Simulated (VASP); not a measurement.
# GaP (F-43m) in VASP: single point with r2SCAN

Aim: the single point of GaP with r2SCAN.

Everything below comes from runs of VASP 6.6.1. Logs are shortened: lines on timing, memory, paths and dates and some standing lists are left out, and cuts for length are marked.

### Step 1. The cell of the first run

It takes space group F-43m (No. 216, cubic). The conventional cell has a = 5.451 Å, b = 5.451 Å, c = 5.451 Å, α = 90.00°, β = 90.00°, γ = 90.00°. Within 3.1 Å of Ga (site symmetry -43m) lie 4 P at 2.36 Å. Within 3.1 Å of P (site symmetry -43m) lie 4 Ga at 2.36 Å.

### Step 2. Single point, r2SCAN

POSCAR

```
GaP
1.0
    0.0000000000      2.7255000000      2.7255000000
    2.7255000000      0.0000000000      2.7255000000
    2.7255000000      2.7255000000      0.0000000000
Ga P
1 1
Direct
    0.0000000000      0.0000000000      0.0000000000
    0.2500000000      0.2500000000      0.2500000000
```

INCAR.step1

```
SYSTEM = GaP
  PREC = Accurate
  ENCUT = 550
  ISMEAR = 0
  SIGMA = 0.02
  LREAL = .False.
  LASPH = .True.
  NELM = 120
  NBANDS = 16
  GGA = PE
  ALGO = Normal
  EDIFF = 1E-5
  LWAVE = .True.
  LCHARG = .False.
  GGA_COMPAT = .False.
```

INCAR.step2

```
SYSTEM = GaP
  PREC = Accurate
  ENCUT = 550
  EDIFF = 1E-6
  ISMEAR = 0
  SIGMA = 0.02
  LREAL = .False.
  LASPH = .True.
  NELM = 120
  ALGO = Normal
  ISIF = 2
  LWAVE = .False.
  LCHARG = .False.
  METAGGA = R2SCAN
  LMIXTAU = .True.
  NBANDS = 16
  ISTART = 1
  GGA_COMPAT = .False.
```

KPOINTS

```
regular mesh
0
Gamma
  8 8 8
  0 0 0
```

Potentials or basis: VASP PAW PBE potentials, release 64 (Ga_d, P).

Launch:

```console
$ cat potpaw_PBE.64/Ga_d/POTCAR potpaw_PBE.64/P/POTCAR > POTCAR
$ cp INCAR.step1 INCAR
$ mpirun -np 1 vasp_std > vasp.out
$ cp INCAR.step2 INCAR
$ mpirun -np 1 vasp_std > vasp.out
```

OUTCAR:

```text
SYSTEM = GaP
   PREC = Accurate
   ENCUT = 550
   EDIFF = 1E-6
   ISMEAR = 0
   LREAL = .False.
   LASPH = .True.
   NELM = 120
   ISIF = 2
   METAGGA = R2SCAN
   ISTART = 1

 ion  position               nearest neighbor table
   1  0.000  0.000  0.000-   2 2.36   2 2.36   2 2.36   2 2.36
   2  0.250  0.250  0.250-   1 2.36   1 2.36   1 2.36   1 2.36

  LATTYP: Found a face centered cubic cell.
 ALAT       =     5.4510000000

  Lattice vectors:

 A1 = (   0.0000000000,   2.7255000000,   2.7255000000)
 A2 = (   2.7255000000,   0.0000000000,   2.7255000000)
 A3 = (   2.7255000000,   2.7255000000,   0.0000000000)

Analysis of symmetry for initial positions (statically):
=====================================================================
 Subroutine PRICEL returns:
 Original cell was already a primitive cell.

 Routine SETGRP: Setting up the symmetry group for a
 face centered cubic supercell.

 Subroutine GETGRP returns: Found 24 space group operations
 (whereof 24 operations were pure point group operations)
 out of a pool of 48 trial point group operations.

The static configuration has the point symmetry T_d .

Analysis of symmetry for dynamics (positions and initial velocities):
=====================================================================
 Subroutine PRICEL returns:
 Original cell was already a primitive cell.

 Routine SETGRP: Setting up the symmetry group for a
 face centered cubic supercell.

 Subroutine GETGRP returns: Found 24 space group operations
 (whereof 24 operations were pure point group operations)
 out of a pool of 48 trial point group operations.

The dynamic configuration has the point symmetry T_d .

 Subroutine INISYM returns: Found 24 space group operations
 (whereof 24 operations are pure point group operations),
 and found     1 'primitive' translations

----------------------------------------------------------------------------------------

                                     Primitive cell

  volume of cell :      40.4919

  direct lattice vectors                    reciprocal lattice vectors
     0.000000000  2.725500000  2.725500000    -0.183452578  0.183452578  0.183452578
     2.725500000  0.000000000  2.725500000     0.183452578 -0.183452578  0.183452578
     2.725500000  2.725500000  0.000000000     0.183452578  0.183452578 -0.183452578

  length of vectors
     3.854439064  3.854439064  3.854439064     0.317749185  0.317749185  0.317749185

  position of ions in fractional coordinates (direct lattice)
     0.000000000  0.000000000  0.000000000
     0.250000000  0.250000000  0.250000000

  ion indices of the primitive-cell ions
   primitive index   ion index
                 1           1
                 2           2

----------------------------------------------------------------------------------------

 KPOINTS: regular mesh

Automatic generation of k-mesh.
 Grid dimensions read from file:
 generate k-points for:    8    8    8

 Generating k-lattice:

  Cartesian coordinates                     Fractional coordinates (reciprocal lattice)
    -0.022931572  0.022931572  0.022931572     0.125000000  0.000000000  0.000000000
     0.022931572 -0.022931572  0.022931572     0.000000000  0.125000000  0.000000000
     0.022931572  0.022931572 -0.022931572     0.000000000  0.000000000  0.125000000

  Length of vectors
     0.039718648  0.039718648  0.039718648

  Shift w.r.t. Gamma in fractional coordinates (k-lattice)
     0.000000000  0.000000000  0.000000000

 Subroutine IBZKPT returns following result:
 ===========================================

 Found     29 irreducible k-points:

 Following reciprocal coordinates:
            Coordinates               Weight
  0.000000  0.000000  0.000000      1.000000
  0.125000  0.000000  0.000000      8.000000
  0.250000  0.000000  0.000000      8.000000
  0.375000  0.000000  0.000000      8.000000
  0.500000  0.000000  0.000000      4.000000
  0.125000  0.125000  0.000000      6.000000
[... 16 lines left out ...]
  0.500000  0.250000  0.125000     48.000000
 -0.375000  0.250000  0.125000     24.000000
 [... further k-points ...]
   k-points           NKPTS =     29   k-points in BZ     NKDIM =     29   number of bands    NBANDS=     16
   number of dos      NEDOS =    301   number of ions     NIONS =      2
   total plane-waves  NPLWV =  27000
   dimension x,y,z NGX =    30 NGY =   30 NGZ =   30
   dimension x,y,z NGXF=    60 NGYF=   60 NGZF=   60
   ions per type =               1   1
   NGX,Y,Z   is equivalent  to a cutoff of  12.94, 12.94, 12.94 a.u.
   NGXF,Y,Z  is equivalent  to a cutoff of  25.88, 25.88, 25.88 a.u.
 SYSTEM =  GaP
   PREC   = accura    normal or accurate (medium, high low for compatibility)
   ISTART =      1    job   : 0-new  1-cont  2-samecut
   ICHARG =      0    charge: 1-file 2-atom 10-const
   ISPIN  =      1    spin polarized calculation?
   LNONCOLLINEAR =      F non collinear calculations
   LSORBIT =      F    spin-orbit coupling
   LASPH  =      T    aspherical Exc in radial PAW
   ENCUT  =  550.0 eV  40.42 Ry    6.36 a.u.   7.37  7.37  7.37*2*pi/ulx,y,z
   NELM   =    120;   NELMIN=  2; NELMDL=  0     # of ELM steps
   EDIFF  = 0.1E-05   stopping-criterion for ELM
   LREAL  =      F    real-space projection
   EDIFFG = 0.1E-04   stopping-criterion for IOM
   NSW    =      0    number of steps for IOM
   IBRION =     -1    ionic relax: 0-MD 1-quasi-New 2-CG
   NFREE  =      0    steps in history (QN), initial steepest desc. (CG)
   ISIF   =      2    stress and relaxation
   ISYM   =      2    0-nonsym 1-usesym 2-fastsym
   POTIM  = 0.5000    time-step for ionic-motion
   TEBEG  =    0.0;   TEEND  =   0.0 temperature during run
   PSTRESS=    0.0 pullay stress
   NELECT =      18.0000    total number of electrons
   NUPDOWN=      -1.0000    fix difference up-down
   EMIN   =  10.00;   EMAX   =-10.00  energy-range for DOS
   EFERMI =   0.00;   METHOD = LEGACY
   ISMEAR =     0;   SIGMA  =   0.02  broadening in eV -4-tet -1-fermi 0-gaus
   EFERMI_NEDOS =   21; number of points for ismear=-14 and -15
   IALGO  =     38    algorithm
   IMIX   =      4    mixing-type and parameters
     AMIX     =   0.40;   BMIX     =  1.00
     AMIX_MAG =   1.60;   BMIX_MAG =  1.00
  volume/ion in A,a.u.               =      20.25       136.63
  Fermi-wavevector in a.u.,A,eV,Ry     =   1.249423  2.361067 21.239480  1.561058
  Thomas-Fermi vector in A             =   2.383464
   LORBIT       =      0    0 simple, 1 ext, 2 COOP (PROOUT), +10 PAW based schemes
   METAGGA = R2SCAN    functional components
   LHFCALC =     F    Hartree Fock is set to
   AEXX    =    0.0000 exact exchange contribution
   IVDW    =     0    specifies the selected vdW correction
   LEPSILON=     F    determine dielectric tensor
   LRPA    =     F    only Hartree local field effects (RPA)
 non-spin polarized calculation
 Gauss-broadening in eV      SIGMA  =   0.02
  energy-cutoff  :      550.00
  volume of cell :       40.49
 maximum number of plane-waves:      1243
 NGX is ok and might be reduce to    30

 number of electron      17.9999989 magnetization

 Free energy of the ion-electron system (eV)
  ---------------------------------------------------
  ext. energy  EPLUGINS =         0.00000000
  ---------------------------------------------------
  free energy    TOTEN  =       -21.46301130 eV

  energy without entropy =      -21.46301130  energy(sigma->0) =      -21.46301130

 E-fermi :   4.5593     XC(G=0): -10.5475

 val. band max:        4.4592076045   @ k =   0.0000   0.0000   0.0000
 cond. band min:       6.3619139794   @ k =   0.3750   0.3750   0.0000
 fundamental gap:      1.9027063749
 Fermi energy:         4.5592951682

 k-point     1 :       0.0000    0.0000    0.0000
  band No.  band energies     occupation
      1     -10.5298      2.00000
      2     -10.5298      2.00000
      3     -10.5298      2.00000
      4     -10.4162      2.00000
      5     -10.4162      2.00000
      6      -8.5601      2.00000
[... 8 lines left out ...]
     15      14.7320      0.00000
     16      14.7320      0.00000

 k-point     2 :       0.1250    0.0000    0.0000
  band No.  band energies     occupation
      1     -10.5460      2.00000
      2     -10.5247      2.00000
      3     -10.5247      2.00000
      4     -10.4162      2.00000
      5     -10.4162      2.00000
      6      -8.3466      2.00000
[... 8 lines left out ...]
     15      14.1055      0.00000
     16      14.8317      0.00000

 k-point     3 :       0.2500    0.0000    0.0000
  band No.  band energies     occupation
      1     -10.5806      2.00000
      2     -10.5138      2.00000
      3     -10.5138      2.00000
      4     -10.4148      2.00000
      5     -10.4148      2.00000
      6      -7.7444      2.00000
[... 8 lines left out ...]
     15      13.9314      0.00000
     16      15.0188      0.00000

 k-point     4 :       0.3750    0.0000    0.0000
  band No.  band energies     occupation
      1     -10.6109      2.00000
      2     -10.5052      2.00000
      3     -10.5052      2.00000
      4     -10.4111      2.00000
      5     -10.4111      2.00000
      6      -6.9089      2.00000
[... 8 lines left out ...]
     15      15.2020      0.00000
     16      15.2020      0.00000
[... 324 lines left out ...]
 k-point    22 :       0.3750    0.2500    0.1250
  band No.  band energies     occupation
      1     -10.6064      2.00000
      2     -10.5008      2.00000
      3     -10.4966      2.00000
      4     -10.4275      2.00000
      5     -10.4065      2.00000
      6      -7.2340      2.00000
[... 8 lines left out ...]
     15      16.2151      0.00000
     16      17.6342      0.00000

 k-point    23 :       0.5000    0.2500    0.1250
  band No.  band energies     occupation
      1     -10.6238      2.00000
      2     -10.4960      2.00000
      3     -10.4868      2.00000
      4     -10.4253      2.00000
      5     -10.4067      2.00000
      6      -6.4484      2.00000
[... 8 lines left out ...]
     15      16.6893      0.00000
     16      18.0019      0.00000

 k-point    24 :      -0.3750    0.2500    0.1250
  band No.  band energies     occupation
      1     -10.6302      2.00000
      2     -10.4951      2.00000
      3     -10.4832      2.00000
      4     -10.4217      2.00000
      5     -10.4085      2.00000
      6      -5.9768      2.00000
[... 8 lines left out ...]
     15      17.1270      0.00000
     16      17.7084      0.00000

 [... further k-points ...]

------------------------ aborting loop because EDIFF is reached ----------------------------------------

  FORCE on cell =-STRESS in cart. coord.  units (eV):
  Direction    XX          YY          ZZ          XY          YZ          ZX
  --------------------------------------------------------------------------------------
  -------------------------------------------------------------------------------------
  Total       -0.0116387     -0.0116387     -0.0116387      0.0000000      0.0000000      0.0000000
  in kB       -0.4605168     -0.4605168     -0.4605168      0.0000000      0.0000000      0.0000000
  external PRESSURE =      -0.4605168 kB  Pullay stress =       0.0000000 kB

 VOLUME and BASIS-vectors are now :
 -----------------------------------------------------------------------------
  energy-cutoff  :      550.00
  volume of cell :       40.49
      direct lattice vectors                 reciprocal lattice vectors
     0.000000000  2.725500000  2.725500000    -0.183452578  0.183452578  0.183452578
     2.725500000  0.000000000  2.725500000     0.183452578 -0.183452578  0.183452578
     2.725500000  2.725500000  0.000000000     0.183452578  0.183452578 -0.183452578

 POSITION                                       TOTAL-FORCE (eV/Angst)
 -----------------------------------------------------------------------------------
      0.00000      0.00000      0.00000         0.000000      0.000000      0.000000
      1.36275      1.36275      1.36275        -0.000000     -0.000000     -0.000000
 -----------------------------------------------------------------------------------
    total drift:                               -0.000002     -0.000002     -0.000002

  FREE ENERGIE OF THE ION-ELECTRON SYSTEM (eV)
  ---------------------------------------------------
  free  energy   TOTEN  =       -21.4630113049 eV

  energy  without entropy=      -21.4630113049  energy(sigma->0) =      -21.46301130
```

Wall time 2.7 min (1 thread of Intel Xeon 8259CL, shared host); peak memory 0.18 GiB.

Results:

```yaml
Free_energy: -21.4630 eV
Pressure: 0.0 GPa
Band_gap_on_the_k_mesh: 1.90 eV (least direct gap 2.34 eV)
```

Caveat: the PAW data sets were made with another functional, which shifts forces and pressure a little.
